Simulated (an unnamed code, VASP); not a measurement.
**SnSe: VASP beside the unnamed code**

File INCAR:

```
  PREC = Accurate
  ENCUT = 500
  EDIFF = 1E-6
  ISMEAR = 0
  SIGMA = 0.01
  LREAL = F
  LASPH = T
  NELM = 120
  ALGO = Normal
  ISIF = 2
  LWAVE = F
  LCHARG = F
  GGA = PE
  NBANDS = 17
  GGA_COMPAT = F
```

File KPOINTS:

```
Automatic mesh
0
Gamma
  7 7 7
```

File POSCAR:

```
SnSe
1.0
    0.0000000000      3.0100000000      3.0100000000
    3.0100000000      0.0000000000      3.0100000000
    3.0100000000      3.0100000000      0.0000000000
Sn Se
1 1
Direct
    0.0000000000      0.0000000000      0.0000000000
    0.5000000000      0.5000000000      0.5000000000
```

Input for the unnamed code:

```yaml
crystal:
  lattice:
    bravais: fcc
    a: 6.02
  space_group: 225
  atoms:
    - { symbol: Sn, position: [0.0, 0.0, 0.0] }
    - { symbol: Se, position: [0.5, 0.0, 0.0] }
  reduce_to_primitive: true
kpoints:
  mp_grid:
    grid: [7, 7, 7]
hamiltonian:
  xc: pbe
  pseudopotentials:
    kind: paw
scf:
  convergence:
    dr2_threshold: 1.0e-07
  occupations:
    method: fixed
output:
  forces: true
  stress: true
```

Alike in both runs: task single point; functional PBE; k mesh 7 × 7 × 7; no spin polarisation.

```csv
,VASP,unnamed code
version,VASP 6.6.1,unnamed code
potentials or method,"VASP PAW PBE potentials, release 64 (Sn_d, Se), cutoff 500 eV","plane waves, PAW"
occupations,"gaussian, width 0.01 eV",fixed
valence electrons in the cell,20,30
```

```csv
,VASP,unnamed code,unnamed code less VASP
pressure (GPa),1.0,1.0,+0.02
```

VASP's potentials hold 20 valence electrons a cell and the unnamed code's 30, so a difference there can come from the potentials and not from the codes. The unnamed code's warnings: stress scf threshold loose.
